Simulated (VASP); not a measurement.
Here is a VASP 6.6.1 calculation.

The input INCAR:

```
SYSTEM = CdF2
PREC = Accurate
ENCUT = 520
EDIFF = 1E-8
ISMEAR = 0
SIGMA = 0.01
LREAL = .False.
LASPH = .True.
NELM = 100
ALGO = Normal
ISIF = 2
LWAVE = .False.
LCHARG = .False.
METAGGA = R2SCAN
LMIXTAU = .True.
IBRION = 6
NFREE = 2
POTIM = 0.015
NSW = 1
```

File KPOINTS:

```
Automatic mesh
0
Gamma
  8 8 8
  0 0 0
```

Contents of POSCAR:

```
CdF2
1.0
    2.7109533989      2.7109533989      0.0000000000
   -2.7109533989      2.7109533989      0.0000000000
    0.0000000000      2.7109533989      2.7109533989
Cd F
1 2
Direct
    0.0000000000      0.0000000000      0.0000000000
    0.2500000000      0.7500000000      0.5000000000
    0.7500000000      0.2500000000      0.5000000000
```

Potentials or basis: VASP PAW PBE potentials, release 64 (Cd, F).

Run with:

```console
$ cat potpaw_PBE.64/Cd/POTCAR potpaw_PBE.64/F/POTCAR > POTCAR
$ mpirun -np 1 vasp_std > vasp.out
```

Q: Estimate the highest phonon frequency at Γ, LO-TO splitting left out.

A: 307 cm⁻¹.

Phonon frequencies in cm⁻¹ (negative: imaginary):
| q point | frequencies |
| --- | --- |
| (0.000, 0.000, 0.000) | -1 -1 -1 224 224 224 307 307 307 |

Caveat: the cell stands under pressure or tension, which shifts response properties.

Timing: the r2SCAN phonon run behind this took 6.6 min of wall time on one MPI rank of Intel Xeon 6975P-C (Granite Rapids). The host was shared with other jobs, which can slow a run.
